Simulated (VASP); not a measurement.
# Li2GeN in VASP: a series of runs

The runs below take Li2GeN through single point, with PBE.

Everything below comes from runs of VASP 6.6.1. Logs are shortened: lines on timing, memory, paths and dates and some standing lists are left out, and cuts for length are marked.

## 1. The cell of the first run

It takes space group P4/mmm (No. 123, tetragonal). The conventional cell has a = 3.302 Å, b = 3.302 Å, c = 4.816 Å, α = 90.00°, β = 90.00°, γ = 90.00°. Within 3.1 Å of Li (site symmetry 4/mmm) lie 4 Ge at 2.33 Å and 2 N at 2.41 Å. Within 3.1 Å of Li (site symmetry 4/mmm) lie 4 N at 2.33 Å and 2 Ge at 2.41 Å. Within 3.1 Å of Ge (site symmetry 4/mmm) lie 6 Li at 2.33 to 2.41 Å. N (site symmetry 4/mmm) has 6 Li at 2.33 to 2.41 Å within 3.1 Å.

The cell was generated, and may not be a known phase.

## 2. Single point, PBE

File INCAR:

```
ALGO = Normal
EDIFF = 1E-6
ENCUT = 750
GGA = PE
GGA_COMPAT = F
ISIF = 2
ISMEAR = 0
LASPH = T
LCHARG = F
LREAL = F
LWAVE = F
NBANDS = 20
NELM = 120
PREC = Accurate
SIGMA = 0.2
```

File KPOINTS:

```
k-points
0
Gamma
  5 5 5
```

File POSCAR:

```
Li2GeN
1.0
    3.3019718008      0.0000000000      0.0000000000
    0.0000000000      3.3019718008      0.0000000000
    0.0000000000      0.0000000000      4.8164874162
Li Ge N
2 1 1
Direct
    0.0000000000      0.0000000000      0.5000000000
    0.5000000000      0.5000000000      0.0000000000
    0.5000000000      0.5000000000      0.5000000000
    0.0000000000      0.0000000000      0.0000000000
```

Potentials or basis: VASP PAW PBE potentials, release 64 (Li_sv, Ge_d, N).

Run with:

```bash
cat potpaw_PBE.64/Li_sv/POTCAR potpaw_PBE.64/Ge_d/POTCAR potpaw_PBE.64/N/POTCAR > POTCAR
mpirun -np 1 vasp_std > vasp.out
```

OUTCAR:

```text
EDIFF = 1E-6
   ENCUT = 750
   GGA = PE
   ISIF = 2
   ISMEAR = 0
   LASPH = T
   LREAL = F
   NELM = 120
   PREC = Accurate

 ion  position               nearest neighbor table
   1  0.000  0.000  0.500-   3 2.33   3 2.33   3 2.33   3 2.33
   2  0.500  0.500  0.000-   3 2.41   3 2.41
   3  0.500  0.500  0.500-   1 2.33   1 2.33   1 2.33   1 2.33   2 2.41   2 2.41
   4  0.000  0.000  0.000-

  LATTYP: Found a simple tetragonal cell.
 ALAT       =     3.3019718008
 C/A-ratio  =     1.4586700635

  Lattice vectors:

 A1 = (   3.3019718008,   0.0000000000,   0.0000000000)
 A2 = (   0.0000000000,   3.3019718008,   0.0000000000)
 A3 = (   0.0000000000,   0.0000000000,   4.8164874162)

Analysis of symmetry for initial positions (statically):
=====================================================================
 Subroutine PRICEL returns:
 Original cell was already a primitive cell.

 Routine SETGRP: Setting up the symmetry group for a
 simple tetragonal supercell.

 Subroutine GETGRP returns: Found 16 space group operations
 (whereof 16 operations were pure point group operations)
 out of a pool of 16 trial point group operations.

The static configuration has the point symmetry D_4h.

Analysis of symmetry for dynamics (positions and initial velocities):
=====================================================================
 Subroutine PRICEL returns:
 Original cell was already a primitive cell.

 Routine SETGRP: Setting up the symmetry group for a
 simple tetragonal supercell.

 Subroutine GETGRP returns: Found 16 space group operations
 (whereof 16 operations were pure point group operations)
 out of a pool of 16 trial point group operations.

The dynamic configuration has the point symmetry D_4h.

 Subroutine INISYM returns: Found 16 space group operations
 (whereof 16 operations are pure point group operations),
 and found     1 'primitive' translations

----------------------------------------------------------------------------------------

                                     Primitive cell

  volume of cell :      52.5142

  direct lattice vectors                    reciprocal lattice vectors
     3.301971801  0.000000000  0.000000000     0.302849346  0.000000000  0.000000000
     0.000000000  3.301971801  0.000000000     0.000000000  0.302849346  0.000000000
     0.000000000  0.000000000  4.816487416     0.000000000  0.000000000  0.207620183

  length of vectors
     3.301971801  3.301971801  4.816487416     0.302849346  0.302849346  0.207620183

  position of ions in fractional coordinates (direct lattice)
     0.000000000  0.000000000  0.500000000
     0.500000000  0.500000000  0.000000000
     0.500000000  0.500000000  0.500000000
     0.000000000  0.000000000  0.000000000

  ion indices of the primitive-cell ions
   primitive index   ion index
                 1           1
                 2           2
                 3           3
                 4           4

----------------------------------------------------------------------------------------

 KPOINTS: k-points

Automatic generation of k-mesh.
 Grid dimensions read from file:
 generate k-points for:    5    5    5

 Generating k-lattice:

  Cartesian coordinates                     Fractional coordinates (reciprocal lattice)
     0.060569869  0.000000000  0.000000000     0.200000000  0.000000000  0.000000000
     0.000000000  0.060569869  0.000000000     0.000000000  0.200000000  0.000000000
     0.000000000  0.000000000  0.041524037     0.000000000  0.000000000  0.200000000

  Length of vectors
     0.060569869  0.060569869  0.041524037

  Shift w.r.t. Gamma in fractional coordinates (k-lattice)
     0.000000000  0.000000000  0.000000000

 Subroutine IBZKPT returns following result:
 ===========================================

 Found     18 irreducible k-points:

 Following reciprocal coordinates:
            Coordinates               Weight
  0.000000  0.000000  0.000000      1.000000
  0.200000  0.000000  0.000000      4.000000
  0.400000  0.000000  0.000000      4.000000
  0.200000  0.200000  0.000000      4.000000
  0.400000  0.200000  0.000000      8.000000
  0.400000  0.400000  0.000000      4.000000
[... 10 lines left out ...]
  0.400000  0.200000  0.400000     16.000000
  0.400000  0.400000  0.400000      8.000000
   k-points           NKPTS =     18   k-points in BZ     NKDIM =     18   number of bands    NBANDS=     20
   number of dos      NEDOS =    301   number of ions     NIONS =      4
   total plane-waves  NPLWV =  43200
   dimension x,y,z NGX =    30 NGY =   30 NGZ =   48
   dimension x,y,z NGXF=    60 NGYF=   60 NGZF=   96
   ions per type =               2   1   1
   NGX,Y,Z   is equivalent  to a cutoff of  15.10, 15.10, 16.57 a.u.
   NGXF,Y,Z  is equivalent  to a cutoff of  30.21, 30.21, 33.14 a.u.
 SYSTEM =  unknown system
   PREC   = accura    normal or accurate (medium, high low for compatibility)
   ISTART =      0    job   : 0-new  1-cont  2-samecut
   ICHARG =      2    charge: 1-file 2-atom 10-const
   ISPIN  =      1    spin polarized calculation?
   LNONCOLLINEAR =      F non collinear calculations
   LSORBIT =      F    spin-orbit coupling
   LASPH  =      T    aspherical Exc in radial PAW
   ENCUT  =  750.0 eV  55.12 Ry    7.42 a.u.   7.37  7.37 10.76*2*pi/ulx,y,z
   NELM   =    120;   NELMIN=  2; NELMDL= -5     # of ELM steps
   EDIFF  = 0.1E-05   stopping-criterion for ELM
   LREAL  =      F    real-space projection
   EDIFFG = 0.1E-04   stopping-criterion for IOM
   NSW    =      0    number of steps for IOM
   IBRION =     -1    ionic relax: 0-MD 1-quasi-New 2-CG
   NFREE  =      0    steps in history (QN), initial steepest desc. (CG)
   ISIF   =      2    stress and relaxation
   ISYM   =      2    0-nonsym 1-usesym 2-fastsym
   POTIM  = 0.5000    time-step for ionic-motion
   TEBEG  =    0.0;   TEEND  =   0.0 temperature during run
   PSTRESS=    0.0 pullay stress
   NELECT =      25.0000    total number of electrons
   NUPDOWN=      -1.0000    fix difference up-down
   EMIN   =  10.00;   EMAX   =-10.00  energy-range for DOS
   EFERMI =   0.00;   METHOD = LEGACY
   ISMEAR =     0;   SIGMA  =   0.20  broadening in eV -4-tet -1-fermi 0-gaus
   EFERMI_NEDOS =   21; number of points for ismear=-14 and -15
   IALGO  =     38    algorithm
   IMIX   =      4    mixing-type and parameters
     AMIX     =   0.40;   BMIX     =  1.00
     AMIX_MAG =   1.60;   BMIX_MAG =  1.00
  volume/ion in A,a.u.               =      13.13        88.60
  Fermi-wavevector in a.u.,A,eV,Ry     =   1.278289  2.415616 22.232236  1.634023
  Thomas-Fermi vector in A             =   2.410840
   LORBIT       =      0    0 simple, 1 ext, 2 COOP (PROOUT), +10 PAW based schemes
   GGA     = PE    functional components
   LHFCALC =     F    Hartree Fock is set to
   AEXX    =    0.0000 exact exchange contribution
   IVDW    =     0    specifies the selected vdW correction
   LEPSILON=     F    determine dielectric tensor
   LRPA    =     F    only Hartree local field effects (RPA)
 non-spin polarized calculation
 Gauss-broadening in eV      SIGMA  =   0.20
  energy-cutoff  :      750.00
  volume of cell :       52.51
 maximum number of plane-waves:      2477
 NGX is ok and might be reduce to    30

 number of electron      24.9999996 magnetization

 Free energy of the ion-electron system (eV)
  ---------------------------------------------------
  ext. energy  EPLUGINS =         0.00000000
  ---------------------------------------------------
  free energy    TOTEN  =       -13.42112199 eV

  energy without entropy =      -13.34305619  energy(sigma->0) =      -13.38208909

 E-fermi :   3.1362     XC(G=0):  -9.8387

 val. band max:        3.1269880624   @ k =   0.4000   0.0000   0.0000
 cond. band min:       3.1556145072   @ k =   0.4000   0.2000   0.4000
 fundamental gap:      0.0286264448
 Fermi energy:         3.1362118864

 k-point     1 :       0.0000    0.0000    0.0000
  band No.  band energies     occupation
      1     -42.2543      2.00000
      2     -41.7178      2.00000
      3     -21.8095      2.00000
      4     -21.7454      2.00000
      5     -21.7454      2.00000
      6     -21.7137      2.00000
[... 12 lines left out ...]
     19      15.3824      0.00000
     20      15.9043      0.00000

 k-point     2 :       0.2000    0.0000    0.0000
  band No.  band energies     occupation
      1     -42.2526      2.00000
      2     -41.7168      2.00000
      3     -21.8073      2.00000
      4     -21.7495      2.00000
      5     -21.7451      2.00000
      6     -21.7090      2.00000
[... 12 lines left out ...]
     19      13.9690      0.00000
     20      14.9425      0.00000

 k-point     3 :       0.4000    0.0000    0.0000
  band No.  band energies     occupation
      1     -42.2500      2.00000
      2     -41.7152      2.00000
      3     -21.8047      2.00000
      4     -21.7560      2.00000
      5     -21.7445      2.00000
      6     -21.7163      2.00000
[... 12 lines left out ...]
     19      12.2235      0.00000
     20      14.0684      0.00000

 k-point     4 :       0.2000    0.2000    0.0000
  band No.  band energies     occupation
      1     -42.2512      2.00000
      2     -41.7158      2.00000
      3     -21.8040      2.00000
      4     -21.7492      2.00000
      5     -21.7489      2.00000
      6     -21.7123      2.00000
[... 291 lines left out ...]
 k-point    17 :       0.4000    0.2000    0.4000
  band No.  band energies     occupation
      1     -42.2489      2.00000
      2     -41.7140      2.00000
      3     -21.8018      2.00000
      4     -21.7557      2.00000
      5     -21.7485      2.00000
      6     -21.7177      2.00000
[... 12 lines left out ...]
     19      12.6964      0.00000
     20      14.0252      0.00000

 k-point    18 :       0.4000    0.4000    0.4000
  band No.  band energies     occupation
      1     -42.2471      2.00000
      2     -41.7124      2.00000
      3     -21.7953      2.00000
      4     -21.7549      2.00000
      5     -21.7548      2.00000
      6     -21.7199      2.00000
[... 12 lines left out ...]
     19      13.1744      0.00000
     20      13.6732      0.00000

------------------------ aborting loop because EDIFF is reached ----------------------------------------

  FORCE on cell =-STRESS in cart. coord.  units (eV):
  Direction    XX          YY          ZZ          XY          YZ          ZX
  --------------------------------------------------------------------------------------
  -------------------------------------------------------------------------------------
  Total        0.0238362      0.0238362      0.1496084      0.0000000      0.0000000      0.0000000
  in kB        0.7272272      0.7272272      4.5644597      0.0000000      0.0000000      0.0000000
  external PRESSURE =       2.0063047 kB  Pullay stress =       0.0000000 kB

 VOLUME and BASIS-vectors are now :
 -----------------------------------------------------------------------------
  energy-cutoff  :      750.00
  volume of cell :       52.51
      direct lattice vectors                 reciprocal lattice vectors
     3.301971801  0.000000000  0.000000000     0.302849346  0.000000000  0.000000000
     0.000000000  3.301971801  0.000000000     0.000000000  0.302849346  0.000000000
     0.000000000  0.000000000  4.816487416     0.000000000  0.000000000  0.207620183

 POSITION                                       TOTAL-FORCE (eV/Angst)
 -----------------------------------------------------------------------------------
      0.00000      0.00000      2.40824         0.000000      0.000000      0.000000
      1.65099      1.65099      0.00000         0.000000      0.000000      0.000000
      1.65099      1.65099      2.40824         0.000000      0.000000      0.000000
      0.00000      0.00000      0.00000         0.000000      0.000000      0.000000
 -----------------------------------------------------------------------------------
    total drift:                                0.000000      0.000000      0.000000

  FREE ENERGIE OF THE ION-ELECTRON SYSTEM (eV)
  ---------------------------------------------------
  free  energy   TOTEN  =       -13.4211219883 eV

  energy  without entropy=      -13.3430561912  energy(sigma->0) =      -13.38208909
```

It took 38 s on 1 thread of Intel Xeon 8481C, shared host; peak memory 0.21 GiB.

What came out:

| Property | Result |
| --- | --- |
| Free energy | -13.4211 eV |
| Pressure | 0.2 GPa |
| Band gap on the k mesh | zero (an odd number of electrons rules out a gap without spin polarisation) |

Levels at points of the mesh, in eV from the Fermi level:
```csv
k point,band 8,band 9,band 10,band 11,band 12,band 13,band 14,band 15,band 16,band 17
"(0.00, 0.00, 0.00)",-12.48,-8.91,-3.69,-0.39,-0.39,1.88,2.69,2.69,6.76,7.11
```

Caveat: the k points lie up to 0.38 Å⁻¹ apart, too coarse for converged energies and pressures of a metal; an odd number of electrons without spin polarisation forces a metal; a magnetic or distorted state may lie lower.

## 3. Single point, PBE

This run uses another cell than the first one, of 12.27 Å³/atom.

File INCAR:

```
PREC = Accurate
ENCUT = 750
EDIFF = 1E-6
ISMEAR = 0
SIGMA = 0.2
LREAL = F
LASPH = T
NELM = 120
ALGO = Normal
ISIF = 2
LWAVE = F
LCHARG = F
GGA = PE
NBANDS = 20
GGA_COMPAT = F
```

File KPOINTS:

```
Automatic mesh
0
Gamma
  8 8 3
```

File POSCAR:

```
Li2GeN
1.0
    2.5563506754      0.0000000000      0.0000000000
    0.0000000000      2.5563506754      0.0000000000
    0.0000000000      0.0000000000      7.5101462778
Li Ge N
2 1 1
Direct
    0.0000000000      0.0000000000      0.3513938489
    0.0000000000      0.0000000000      0.6486061511
    0.5000000000      0.5000000000      0.0000000000
    0.5000000000      0.5000000000      0.5000000000
```

Potentials or basis: VASP PAW PBE potentials, release 64 (Li_sv, Ge_d, N).

Run with:

```bash
cat potpaw_PBE.64/Li_sv/POTCAR potpaw_PBE.64/Ge_d/POTCAR potpaw_PBE.64/N/POTCAR > POTCAR
mpirun -np 1 vasp_std > vasp.out
```

Wall time 58 s (1 thread of Intel Xeon (Emerald Rapids), shared host); peak memory 0.22 GiB.

Results (log left out):

```yaml
Free_energy: -16.3844 eV
Pressure: -0.4 GPa
Largest_force: 0.040 eV/Å
Band_gap_on_the_k_mesh: zero (an odd number of electrons rules out a gap without spin polarisation)
```

Forces in eV/Å, atoms in the order of the input:
```
Li   0.000  0.000 -0.040
Li   0.000  0.000  0.040
Ge   0.000  0.000  0.000
N    0.000  0.000  0.000
```

Levels at points of the mesh, in eV from the Fermi level:
| k point | band 10 | band 11 | band 12 | band 13 | band 14 | band 15 |
| --- | --- | --- | --- | --- | --- | --- |
| (0.00, 0.00, 0.00) | -4.74 | -1.82 | 0.90 | 0.90 | 1.99 | 8.57 |
| (0.50, 0.00, 0.00) | -5.29 | -4.37 | -2.60 | 0.92 | 1.74 | 3.30 |
| (0.50, 0.50, 0.00) | -3.54 | -1.94 | -1.55 | -1.55 | -0.34 | 4.01 |

Caveat: an odd number of electrons without spin polarisation forces a metal; a magnetic or distorted state may lie lower.

## 4. Single point, PBE

This run uses another cell than the first one, of 12.50 Å³/atom.

File INCAR:

```
SYSTEM = Li2GeN
PREC = Accurate ; ENCUT = 750
EDIFF = 1E-6 ; ISMEAR = 0
SIGMA = 0.2 ; LREAL = .FALSE.
LASPH = .TRUE. ; NELM = 120
ALGO = Normal ; ISIF = 2
LWAVE = .FALSE. ; LCHARG = .FALSE.
GGA = PE ; NBANDS = 20
GGA_COMPAT = .FALSE.
```

File KPOINTS:

```
regular mesh
0
G
  5 5 4
  0 0 0
```

File POSCAR:

```
Li2GeN
1.0
    2.4327587531     -2.4425003146      0.0000000000
    2.4327587531      2.4425003146      0.0000000000
    0.0000000000      0.0000000000      4.2078156792
Li Ge N
2 1 1
Direct
    0.5000000000      0.5000000000      0.0000000000
    0.5000000000      0.5000000000      0.5000000000
    0.0000000000      0.0000000000      0.0000000000
    0.0000000000      0.0000000000      0.5000000000
```

Run with:

```bash
cat potpaw_PBE.64/Li_sv/POTCAR potpaw_PBE.64/Ge_d/POTCAR potpaw_PBE.64/N/POTCAR > POTCAR
mpirun -np 1 vasp_std > vasp.out
```

Run time: 32 s. Hardware: 1 thread of Intel Xeon 8481C, shared host; peak memory 0.22 GiB.

The run converged. Its results:

```yaml
Free_energy: -15.1377 eV
Pressure: -0.1 GPa
Band_gap_on_the_k_mesh: zero (an odd number of electrons rules out a gap without spin polarisation)
```

Stress tensor (GPa, compression positive):
```
 0.08  0.00  0.00
 0.00 -0.32  0.00
 0.00  0.00 -0.09
```

Levels at points of the mesh, in eV from the Fermi level:
| k point | band 8 | band 9 | band 10 | band 11 | band 12 | band 13 | band 14 | band 15 | band 16 | band 17 |
| --- | --- | --- | --- | --- | --- | --- | --- | --- | --- | --- |
| (0.00, 0.00, 0.00) | -13.91 | -6.54 | -4.96 | -1.65 | -1.62 | 3.26 | 3.30 | 3.76 | 4.56 | 5.78 |
| (0.00, 0.00, 0.50) | -13.34 | -9.81 | -0.86 | -0.83 | 0.78 | 1.50 | 1.66 | 1.71 | 6.35 | 6.83 |

Caveat: the k points lie up to 0.37 Å⁻¹ apart, too coarse for converged energies and pressures of a metal; an odd number of electrons without spin polarisation forces a metal; a magnetic or distorted state may lie lower.

## 5. Overview

| cell | k mesh | gap on the mesh (eV) | pressure (GPa) |
| --- | --- | --- | --- |
| a = 3.302, b = 3.302, c = 4.816 Å, 4 atoms, atomic positions A | 5 × 5 × 5 | none | 0.2 |
| a = 2.556, b = 2.556, c = 7.510 Å, 4 atoms, atomic positions B | 8 × 8 × 3 | none | -0.4 |
| a = 3.447, b = 3.447, c = 4.208 Å, angles 90.0, 90.0, 90.2°, 4 atoms, atomic positions C | 5 × 5 × 4 | none | -0.1 |

Alike in all rows: task single point; level PBE; potentials or basis VASP PAW PBE potentials, release 64 (Li_sv, Ge_d, N); no spin polarisation; cutoff (eV) 750; smearing gaussian 0.2 eV.

Caveats: some runs use coarse meshes; an odd number of electrons without spin polarisation forces a metal; a magnetic or distorted state may lie lower.

Absolute energies hang on the potentials; compare differences alone.

The gap in the log of VASP goes by the Fermi energy; the results here count the filled bands.